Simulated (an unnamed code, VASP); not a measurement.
**Two plane-wave programs on ScAl4**

```
Sc Al
1.0
    10.71635    0.00000    0.00000
    -5.35817    9.28063    0.00000
     0.00000    0.00000    3.12672
Sc Al
3 12
Cartesian
  5.3582 0.0000 0.0000
  -2.6791 4.6403 0.0000
  2.6791 4.6403 0.0000
  8.4753 1.2939 0.0000
  5.3582 6.6929 0.0000
  2.2410 1.2939 0.0000
  -3.1171 7.9868 0.0000
  0.0000 2.5877 0.0000
  3.1171 7.9868 0.0000
  6.6610 2.3414 1.5634
  5.3582 4.5979 1.5634
  4.0554 2.3414 1.5634
  -1.3028 6.9393 1.5634
  0.0000 4.6827 1.5634
  1.3028 6.9393 1.5634
```

Alike in both runs: functional PBE; k mesh 3 × 3 × 6; occupations gaussian, width 0.1 eV; no spin polarisation.

The unnamed code relaxed the structure, and its values are those at the end. VASP's run is a single point on that final structure, the one shown.

```csv
,VASP,unnamed code
version,VASP 6.6.1,unnamed code
potentials or method,"VASP PAW PBE potentials, release 64 (Sc_sv, Al)","scalar-relativistic, plane waves, PAW"
plane-wave cutoff (eV),520,420
valence electrons in the cell,69,69
```

VASP gave:

```
gap on the k mesh at the Fermi level (eV) : none
pressure (GPa)                            : -0.1
rms of the force components (eV/Å)        : 0.006
```

Estimate the unnamed code's values.

gap on the k mesh at the Fermi level (eV): none; pressure (GPa): -0.1; rms of the force components (eV/Å): 0.007.

A gap of «none» marks a metal or a gap that the smearing closes. The functional is the same, so the differences come from potentials, cutoffs and numerics.

Run times:

|  | unnamed code | VASP |
| --- | --- | --- |
| wall time | 36 s | not given |
| run on | 1 thread | 1 core |
| processor | Arm Neoverse V2 | Intel Xeon 8259CL |
| launch command | `dft run input.yaml --threads 1 --pin off --max-ram 2560MiB --backend cpu --events-out ev --progress --plain --runs-dir out` | `mpirun -np 1 vasp_std > vasp.out` |

Each run was timed once on a shared host, so it is rough. The unnamed code's time covers its whole relaxation, of 3 steps. The unnamed code was a development build.
